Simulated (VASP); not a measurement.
Wanted: the native input for a VASP 6.6.1 run.

```
Task                   : single point
Functional             : PBE
Potentials or basis    : VASP PAW PBE potentials, release 64 (In_d)
Cutoff                 : 520 eV
k mesh                 : 20 × 20 × 20
Occupations            : gaussian, width 0.15 eV
Spin                   : no spin polarisation
Dipole correction      : no
Further INCAR settings : ALGO = Fast; EDIFF = 1e-06; NBANDS = 12
```

The structure of In lies in POSCAR:

```
In
1.0
   -1.6613707214      1.6613707214      2.4902285744
    1.6613707214     -1.6613707214      2.4902285744
    1.6613707214      1.6613707214     -2.4902285744
In
1
Direct
    0.0000000000      0.0000000000      0.0000000000
```

The input as run:

INCAR

```
PREC     = Accurate       # precision mode
ENCUT    = 520            # plane-wave cutoff, eV
EDIFF    = 1E-6           # SCF threshold, eV
ISMEAR   = 0              # smearing method
SIGMA    = 0.15           # smearing width, eV
LREAL    = False          # projectors in reciprocal space
LASPH    = True           # aspherical terms in the spheres
NELM     = 100            # most SCF steps
ALGO     = Fast           # electronic algorithm
ISIF     = 2              # what is computed and relaxed
LWAVE    = False          # write WAVECAR
LCHARG   = False          # write CHGCAR
GGA      = PE             # functional
NBANDS   = 12             # bands
```

KPOINTS

```
Automatic mesh
0
Gamma
  20 20 20
```

Potentials or basis: VASP PAW PBE potentials, release 64 (In_d).

Run with:

```bash
$ cat potpaw_PBE.64/In_d/POTCAR > POTCAR
$ mpirun -np 1 vasp_std > vasp.out
```

Results of the run:

The pressure is 0.0 GPa. The band gap on the k mesh is zero (an odd number of electrons rules out a gap without spin polarisation).

Caveat: spin-orbit coupling is left out, which moves the levels of the heavy elements.

It took 2.8 min on 1 thread of Intel(R) Xeon(R) Platinum 8488C (Sapphire Rapids), on a shared host, peak memory 0.32 GiB.
